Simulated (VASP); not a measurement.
Cs2SnI6:

```
Cs Sn I
1.0
     0.00000    6.02109    6.02109
     6.02109    0.00000    6.02109
     6.02109    6.02109    0.00000
Cs Sn I
2 1 6
Direct
  0.25000 0.25000 0.25000
  0.75000 0.75000 0.75000
  0.00000 0.00000 0.00000
  0.24165 0.75835 0.75835
  0.24165 0.75835 0.24165
  0.75835 0.24165 0.75835
  0.75835 0.24165 0.24165
  0.75835 0.75835 0.24165
  0.24165 0.24165 0.75835
```

- Program: VASP 6.6.1
- Task: relaxation of cell and atoms
- Functional: PBEsol
- Potentials or basis: VASP PAW PBE potentials, release 64 (Cs_sv, Sn_d, I)
- Cutoff: 500 eV
- k mesh: 4 × 4 × 4
- Occupations: fermi-dirac, width 0.02 eV
- Spin: no spin polarisation

At the start: pressure -1.1 GPa; volume 48.51 Å³/atom.

Question: How do energy, volume and symmetry change on relaxing?

Answer: Over 10 steps the energy falls by 18.9 meV/atom and the volume is 42.87 Å³/atom (-11.6 %); space group Fm-3m (No. 225, to 0.1 Å) before and after.

The path:
```csv
step,energy change (eV),largest force (eV/Å),pressure (GPa),volume (Å³)
1,0.0000,0.1601,-1.14,436.57
2,-0.0969,0.1652,-0.25,415.13
3,-0.0991,0.2245,-0.08,411.78
4,-0.1141,0.2011,-0.08,408.36
5,-0.1486,0.1318,-0.02,398.22
6,-0.1648,0.0004,0.23,378.44
7,-0.1684,0.0586,0.13,385.14
8,-0.1686,0.0478,0.15,383.81
9,-0.1667,0.0688,-0.23,388.96
10,-0.1699,0.0013,0.00,385.80
```

Final structure:
```xyz
9
Lattice="0.0000 5.7780 5.7780 5.7780 0.0000 5.7780 5.7780 5.7780 0.0000" Properties=species:S:1:pos:R:3 pbc="T T T"
Cs    2.8890    2.8890    2.8890
Cs    8.6670    8.6670    8.6670
Sn    0.0000    0.0000    0.0000
I     8.6837    5.7780    5.7780
I     5.7780    2.8723    5.7780
I     5.7780    8.6837    5.7780
I     2.8723    5.7780    5.7780
I     5.7780    5.7780    8.6837
I     5.7780    5.7780    2.8723
```

Caveat: the PAW data sets were made with another functional, which shifts forces and pressure a little.

The PBEsol cell relaxation behind this (9 atoms in its input) needed 54 min on one MPI rank of virtual AMD Turin. Launch command: `mpirun -np 1 vasp_std > vasp.out`. The host was shared with other jobs.
